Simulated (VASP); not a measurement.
# Ba8Zr8HO23 (a cell with a defect) in VASP: notebook

The runs below take Ba8Zr8HO23 (a cell with a defect) through single point, with PBEsol.

Program: VASP 6.6.1. These are calculated values, not measurements. Logs are shortened: lines on timing, memory, paths and dates and some standing lists are left out, and cuts for length are marked.

## (1) The cell of the first run

The cell holds a defect, 40 atoms: a = 8.362 Å, b = 8.362 Å, c = 8.362 Å, α = 90.00°, β = 90.00°, γ = 90.00°.

## (2) Single point, PBEsol

The input, INCAR:

```
PREC     = Accurate       # precision mode
ENCUT    = 520            # plane-wave cutoff, eV
EDIFF    = 1E-6           # SCF threshold, eV
ISMEAR   = -1             # smearing method
SIGMA    = 0.05           # smearing width, eV
LREAL    = Auto         
LASPH    = T              # aspherical terms in the spheres
NELM     = 120            # most SCF steps
ALGO     = Normal         # electronic algorithm
ISIF     = 2              # what is computed and relaxed
LWAVE    = F              # write WAVECAR
LCHARG   = F              # write CHGCAR
GGA      = PS             # functional
NELECT   = 316.0        
ISYM     = -1           
NBANDS   = 184            # bands
GGA_COMPAT= F
```

The input, KPOINTS:

```
explicit points
1
Reciprocal
  0.25000000   0.25000000   0.25000000 1
```

The input, POSCAR:

```
Ba8Zr8HO23
1.0
    8.3619610000      0.0000000000      0.0000000000
    0.0000000000      8.3619610000      0.0000000000
    0.0000000000      0.0000000000      8.3619610000
Ba Zr O H
8 8 23 1
Direct
    0.9985440000      0.0027610000      0.0007230000
    0.9958360000      0.9971540000      0.5031440000
    0.9996410000      0.5007610000      0.9998480000
    0.9957480000      0.5046140000      0.4997100000
    0.4980510000      0.0021550000      0.9997420000
    0.5016370000      0.9985860000      0.4997900000
    0.4976140000      0.5017320000      0.9988670000
    0.5032830000      0.5043930000      0.4963370000
    0.2489030000      0.2506700000      0.2454740000
    0.2496560000      0.2513170000      0.7540370000
    0.2487230000      0.7511710000      0.2502900000
    0.2502760000      0.7502930000      0.7486410000
    0.7500040000      0.2501530000      0.2509400000
    0.7492120000      0.2515720000      0.7493630000
    0.7491830000      0.7504300000      0.2485660000
    0.7498920000      0.7510460000      0.7509940000
    0.2506860000      0.2496740000      0.9997880000
    0.2550800000      0.7534760000      0.9991910000
    0.2405240000      0.7487620000      0.4997570000
    0.7468650000      0.2451630000      0.0004310000
    0.7517550000      0.2599410000      0.4998570000
    0.7425440000      0.7577890000      0.9997790000
    0.7555270000      0.7446670000      0.4997990000
    0.0015230000      0.2739670000      0.2542670000
    0.0013930000      0.2186090000      0.7500140000
    0.9996490000      0.7223870000      0.2440320000
    0.0003800000      0.7720670000      0.7570360000
    0.4996080000      0.2201100000      0.2573730000
    0.5008520000      0.2722520000      0.7445230000
    0.5007790000      0.7714960000      0.2564810000
    0.5009750000      0.7219660000      0.7436890000
    0.2285270000      0.9996300000      0.2551470000
    0.2809740000      0.0006570000      0.7423020000
    0.2809380000      0.4990490000      0.2496310000
    0.2260970000      0.4986780000      0.7452380000
    0.7776900000      0.9994370000      0.2560020000
    0.7285520000      0.9994490000      0.7430810000
    0.7286810000      0.5000470000      0.2423780000
    0.7786990000      0.5005750000      0.7556790000
    0.2444030000      0.2557660000      0.4997490000
```

Potentials or basis: VASP PAW PBE potentials, release 64 (Ba_sv, Zr_sv, O, H).

Started as:

```
> cat potpaw_PBE.64/Ba_sv/POTCAR potpaw_PBE.64/Zr_sv/POTCAR potpaw_PBE.64/O/POTCAR potpaw_PBE.64/H/POTCAR > POTCAR
> mpirun -np 1 vasp_std > vasp.out
```

OUTCAR:

```text
PREC = Accurate
   ENCUT = 520
   EDIFF = 1E-6
   ISMEAR = -1
   LREAL = Auto
   LASPH = T
   NELM = 120
   ISIF = 2
   GGA = PS
   NELECT = 316.0
   ISYM = -1

 ion  position               nearest neighbor table
   1  0.999  0.003  0.001-  25 2.77  27 2.81  36 2.82  32 2.87  20 2.92  17 2.95  22 2.96  18 2.99
                            26 3.10  24 3.10  37 3.12  33 3.20   9 3.59  13 3.60  10 3.60  14 3.62
   2  0.996  0.997  0.503-  36 2.76  25 2.77  27 2.84  32 2.84  23 2.91  19 2.92  21 3.00  37 3.00
                            33 3.11  24 3.11  26 3.16  16 3.57  12 3.61  14 3.61  15 3.61  13 3.63
   3  1.000  0.501  1.000-  39 2.75  26 2.76  35 2.85  24 2.85  17 2.97  18 3.00  20 3.01  22 3.04
                            38 3.04  27 3.04  34 3.15  25 3.15   9 3.60  10 3.60  15 3.62  16 3.62
   4  0.996  0.505  0.500-  39 2.81  26 2.81  35 2.82  24 2.82  23 2.84  21 2.89  19 2.89  38 3.10
                            27 3.10  34 3.17  25 3.18  15 3.59  16 3.59  11 3.62  13 3.62  12 3.62
   5  0.498  0.002  1.000-  33 2.82  28 2.82  37 2.88  30 2.89  22 2.89  18 2.91  20 2.91  17 2.93
                            32 3.10  29 3.11  36 3.17  31 3.17  10 3.59   9 3.59  12 3.62  11 3.63
   6  0.502  0.999  0.500-  33 2.74  28 2.75  37 2.78  30 2.78  23 3.00  19 3.02  21 3.02  32 3.07
                            29 3.07  36 3.08  31 3.08  15 3.61  16 3.61  12 3.61  13 3.62  11 3.62
   7  0.498  0.502  0.999-  34 2.77  38 2.81  31 2.82  29 2.86  18 2.92  17 2.95  22 2.96  20 2.99
                            35 3.11  39 3.11  30 3.12  28 3.20  10 3.59  12 3.60   9 3.60  16 3.62
   8  0.503  0.504  0.496-  31 2.75  34 2.78  38 2.84  29 2.84  23 2.91  21 2.91  19 3.00  30 3.00
                            28 3.11  35 3.12  39 3.16  15 3.57  13 3.60  11 3.61  16 3.61  12 3.63
   9  0.249  0.251  0.245-  17 2.05  24 2.08  34 2.09  32 2.11  28 2.11  40 2.13   1 3.59   5 3.59
                             3 3.60   7 3.60   8 3.66   6 3.66   4 3.68   2 3.69
  10  0.250  0.251  0.754-  17 2.06  35 2.08  25 2.09  29 2.11  33 2.11  40 2.13   7 3.59   5 3.59
                             3 3.60   1 3.60   2 3.66   6 3.66   4 3.68   8 3.69
  11  0.249  0.751  0.250-  32 2.08  19 2.09  26 2.10  18 2.10  30 2.12  34 2.13   8 3.61   4 3.62
                             7 3.62   6 3.62   3 3.62   5 3.63   1 3.63   2 3.63
  12  0.250  0.750  0.749-  19 2.08  18 2.10  27 2.10  33 2.11  31 2.11  35 2.11   7 3.60   2 3.61
                             6 3.61   4 3.62   5 3.62   8 3.63   3 3.63   1 3.65
  13  0.750  0.250  0.251-  21 2.08  20 2.10  38 2.10  28 2.11  36 2.11  24 2.11   1 3.60   8 3.60
                             6 3.62   4 3.62   2 3.63   5 3.63   3 3.63   7 3.65
  14  0.749  0.252  0.749-  29 2.08  21 2.09  39 2.10  20 2.10  37 2.12  25 2.13   2 3.61   4 3.62
                             1 3.62   3 3.62   6 3.62   5 3.63   7 3.63   8 3.63
  15  0.749  0.750  0.249-  22 2.08  30 2.09  36 2.10  38 2.10  23 2.10  26 2.11   8 3.57   4 3.59
                             6 3.61   2 3.61   3 3.62   1 3.62   7 3.62   5 3.63
  16  0.750  0.751  0.751-  22 2.08  37 2.09  31 2.10  23 2.10  27 2.10  39 2.11   2 3.57   4 3.59
                             6 3.61   8 3.61   3 3.62   7 3.62   1 3.62   5 3.63
  17  0.251  0.250  1.000-   9 2.05  10 2.06   5 2.93   7 2.95   1 2.95   3 2.97
  18  0.255  0.753  0.999-  12 2.10  11 2.10   5 2.91   7 2.92   1 2.99   3 3.00
  19  0.241  0.749  0.500-  12 2.08  11 2.09   4 2.89   2 2.92   8 3.00   6 3.02
  20  0.747  0.245  0.000-  13 2.10  14 2.10   5 2.91   1 2.92   7 2.99   3 3.01
  21  0.752  0.260  0.500-  13 2.08  14 2.09   4 2.89   8 2.91   2 3.00   6 3.02
  22  0.743  0.758  1.000-  15 2.08  16 2.08   5 2.89   1 2.96   7 2.96   3 3.04
[... 15 lines left out ...]
  38  0.729  0.500  0.242-  13 2.10  15 2.10   7 2.81   8 2.84   3 3.04   4 3.10
  39  0.779  0.501  0.756-  14 2.10  16 2.11   3 2.75   4 2.81   7 3.11   8 3.16
  40  0.244  0.256  0.500-   9 2.13  10 2.13

IMPORTANT INFORMATION: All symmetrisations will be switched off!
NOSYMM: (Re-)initialisation of all symmetry stuff for point group C_1.

----------------------------------------------------------------------------------------

                                     Primitive cell

  volume of cell :     584.6883

  direct lattice vectors                    reciprocal lattice vectors
     8.361961000  0.000000000  0.000000000     0.119589173  0.000000000  0.000000000
     0.000000000  8.361961000  0.000000000     0.000000000  0.119589173  0.000000000
     0.000000000  0.000000000  8.361961000     0.000000000  0.000000000  0.119589173

  length of vectors
     8.361961000  8.361961000  8.361961000     0.119589173  0.119589173  0.119589173

  position of ions in fractional coordinates (direct lattice)
     0.998544000  0.002761000  0.000723000
     0.995836000  0.997154000  0.503144000
     0.999641000  0.500761000  0.999848000
     0.995748000  0.504614000  0.499710000
     0.498051000  0.002155000  0.999742000
     0.501637000  0.998586000  0.499790000
[... 32 lines left out ...]
     0.778699000  0.500575000  0.755679000
     0.244403000  0.255766000  0.499749000

  ion indices of the primitive-cell ions
   primitive index   ion index
                 1           1
                 2           2
                 3           3
                 4           4
                 5           5
                 6           6
[... 32 lines left out ...]
                39          39
                40          40

----------------------------------------------------------------------------------------

 KPOINTS: explicit points

Read explicit list of k-points.

 Found      1 k-points:

 Following reciprocal coordinates:
            Coordinates               Weight
  0.250000  0.250000  0.250000      1.000000
   k-points           NKPTS =      1   k-points in BZ     NKDIM =      1   number of bands    NBANDS=    184
   number of dos      NEDOS =    301   number of ions     NIONS =     40
   total plane-waves  NPLWV = 262144
   dimension x,y,z NGX =    64 NGY =   64 NGZ =   64
   dimension x,y,z NGXF=   128 NGYF=  128 NGZF=  128
   ions per type =               8   8  23   1
   NGX,Y,Z   is equivalent  to a cutoff of  12.72, 12.72, 12.72 a.u.
   NGXF,Y,Z  is equivalent  to a cutoff of  25.45, 25.45, 25.45 a.u.
 SYSTEM =  unknown system
   PREC   = accura    normal or accurate (medium, high low for compatibility)
   ISTART =      0    job   : 0-new  1-cont  2-samecut
   ICHARG =      2    charge: 1-file 2-atom 10-const
   ISPIN  =      1    spin polarized calculation?
   LNONCOLLINEAR =      F non collinear calculations
   LSORBIT =      F    spin-orbit coupling
   LASPH  =      T    aspherical Exc in radial PAW
   ENCUT  =  520.0 eV  38.22 Ry    6.18 a.u.  15.55 15.55 15.55*2*pi/ulx,y,z
   NELM   =    120;   NELMIN=  2; NELMDL= -5     # of ELM steps
   EDIFF  = 0.1E-05   stopping-criterion for ELM
   LREAL  =      T    real-space projection
   EDIFFG = 0.1E-04   stopping-criterion for IOM
   NSW    =      0    number of steps for IOM
   IBRION =     -1    ionic relax: 0-MD 1-quasi-New 2-CG
   NFREE  =      0    steps in history (QN), initial steepest desc. (CG)
   ISIF   =      2    stress and relaxation
   ISYM   =     -1    0-nonsym 1-usesym 2-fastsym
   POTIM  = 0.5000    time-step for ionic-motion
   TEBEG  =    0.0;   TEEND  =   0.0 temperature during run
   PSTRESS=    0.0 pullay stress
   NELECT =     316.0000    total number of electrons
   NUPDOWN=      -1.0000    fix difference up-down
   EMIN   =  10.00;   EMAX   =-10.00  energy-range for DOS
   EFERMI =   0.00;   METHOD = LEGACY
   ISMEAR =    -1;   SIGMA  =   0.05  broadening in eV -4-tet -1-fermi 0-gaus
   EFERMI_NEDOS =   21; number of points for ismear=-14 and -15
   IALGO  =     38    algorithm
   IMIX   =      4    mixing-type and parameters
     AMIX     =   0.40;   BMIX     =  1.00
     AMIX_MAG =   1.60;   BMIX_MAG =  1.00
  volume/ion in A,a.u.               =      14.62        98.64
  Fermi-wavevector in a.u.,A,eV,Ry     =   1.333508  2.519965 24.194483  1.778244
  Thomas-Fermi vector in A             =   2.462361
   LORBIT       =      0    0 simple, 1 ext, 2 COOP (PROOUT), +10 PAW based schemes
   GGA     = PS    functional components
   LHFCALC =     F    Hartree Fock is set to
   AEXX    =    0.0000 exact exchange contribution
   IVDW    =     0    specifies the selected vdW correction
   LEPSILON=     F    determine dielectric tensor
   LRPA    =     F    only Hartree local field effects (RPA)
 non-spin polarized calculation
  energy-cutoff  :      520.00
  volume of cell :      584.69
 maximum number of plane-waves:     15747
 NGX is ok and might be reduce to    64
   NGX = 31   NGY = 31   NGZ = 31

 number of electron     316.0000022 magnetization

 Free energy of the ion-electron system (eV)
  ---------------------------------------------------
  ext. energy  EPLUGINS =         0.00000000
  ---------------------------------------------------
  free energy    TOTEN  =      -334.11899802 eV

  energy without entropy =     -334.03592553  energy(sigma->0) =     -334.07746178

 E-fermi :   7.3683     XC(G=0): -11.0382

 val. band max:        7.2695333635   @ k =   0.2500   0.2500   0.2500
 cond. band min:       7.4821261877   @ k =   0.2500   0.2500   0.2500
 fundamental gap:      0.2125928242
 Fermi energy:         7.3682843775

 k-point     1 :       0.2500    0.2500    0.2500
  band No.  band energies     occupation
      1     -43.1172      2.00000
      2     -43.1137      2.00000
      3     -43.0204      2.00000
      4     -43.0177      2.00000
      5     -42.9874      2.00000
      6     -42.9858      2.00000
[... 162 lines left out ...]
    169       8.9006      0.00000
    170       8.9319      0.00000
 [bands above 170 left out]

------------------------ aborting loop because EDIFF is reached ----------------------------------------

  FORCE on cell =-STRESS in cart. coord.  units (eV):
  Direction    XX          YY          ZZ          XY          YZ          ZX
  --------------------------------------------------------------------------------------
  -------------------------------------------------------------------------------------
  Total       10.9084901     10.8963984     15.9324566     -1.4497108     -1.0240204     -1.0246606
  in kB       29.8917136     29.8585795     43.6585104     -3.9725333     -2.8060460     -2.8078002
  external PRESSURE =      34.4696012 kB  Pullay stress =       0.0000000 kB

 VOLUME and BASIS-vectors are now :
 -----------------------------------------------------------------------------
  energy-cutoff  :      520.00
  volume of cell :      584.69
      direct lattice vectors                 reciprocal lattice vectors
     8.361961000  0.000000000  0.000000000     0.119589173  0.000000000  0.000000000
     0.000000000  8.361961000  0.000000000     0.000000000  0.119589173  0.000000000
     0.000000000  0.000000000  8.361961000     0.000000000  0.000000000  0.119589173

 POSITION                                       TOTAL-FORCE (eV/Angst)
 -----------------------------------------------------------------------------------
      8.34979      0.02309      0.00605        -0.006369     -0.046854      0.011687
      8.32714      8.33816      4.20727         0.024484     -0.006840     -0.010513
      8.35896      4.18734      8.36069         0.005951     -0.001687      0.000244
      8.32641      4.21956      4.17856         0.020597     -0.017977      0.000544
      4.16468      0.01802      8.35980         0.040608     -0.033312      0.005892
      4.19467      8.35014      4.17922         0.020790     -0.013151     -0.007479
[... 32 lines left out ...]
      6.51145      4.18579      6.31896        -0.062979     -0.016390     -0.006533
      2.04369      2.13871      4.17888         0.009370     -0.009249      0.002199
 -----------------------------------------------------------------------------------
    total drift:                               -0.016275      0.018282      0.003322

  FREE ENERGIE OF THE ION-ELECTRON SYSTEM (eV)
  ---------------------------------------------------
  free  energy   TOTEN  =      -334.1189980231 eV

  energy  without entropy=     -334.0359255280  energy(sigma->0) =     -334.07746178
```

Run time: 8.5 min. Hardware: 1 thread of Intel Xeon Platinum 8259CL at 2.50GHz (Skylake/Cascade Lake), shared host; peak memory 0.61 GiB.

Results:

```yaml
Free_energy: -334.1190 eV
Largest_force: 0.103 eV/Å
```

Forces on the atoms (eV/Å):
```
Ba  -0.006 -0.047  0.012
Ba   0.024 -0.007 -0.011
Ba   0.006 -0.002  0.000
Ba   0.021 -0.018  0.001
Ba   0.041 -0.033  0.006
Ba   0.021 -0.013 -0.007
Ba   0.042  0.003 -0.007
Ba  -0.001 -0.027  0.007
Zr   0.024 -0.027 -0.003
Zr   0.033 -0.015  0.006
Zr   0.013 -0.010 -0.013
Zr  -0.009 -0.009  0.008
Zr   0.004 -0.004 -0.005
Zr   0.015 -0.015  0.007
Zr   0.007  0.004 -0.003
Zr   0.013 -0.003  0.004
O   -0.001  0.000 -0.003
O   -0.006 -0.020  0.002
O    0.033 -0.003 -0.006
O    0.019  0.009 -0.007
O    0.001 -0.032  0.010
O    0.014 -0.016  0.001
O   -0.016  0.014  0.001
O    0.006 -0.035  0.007
O    0.014  0.098 -0.028
O    0.020  0.055  0.006
O    0.009 -0.020 -0.005
O   -0.028  0.084 -0.011
O   -0.058 -0.023 -0.007
O   -0.031 -0.019 -0.021
O   -0.020  0.057  0.008
O    0.021  0.052  0.004
O   -0.091  0.028  0.014
O   -0.090 -0.020  0.027
O    0.034  0.003 -0.008
O   -0.051  0.018 -0.009
O    0.014  0.032  0.020
O    0.016 -0.012  0.008
O   -0.063 -0.016 -0.007
H    0.009 -0.009  0.002
```

Caveat: the cell carries a net charge on a neutralising background, which shifts energy and pressure; the cell is charged against a uniform background, so pressure and absolute levels hang on convention; the PAW data sets were made with another functional, which shifts forces and pressure a little; spin-orbit coupling is left out, which moves the levels of the heavy elements.

(Continued in part 2 of 2.)
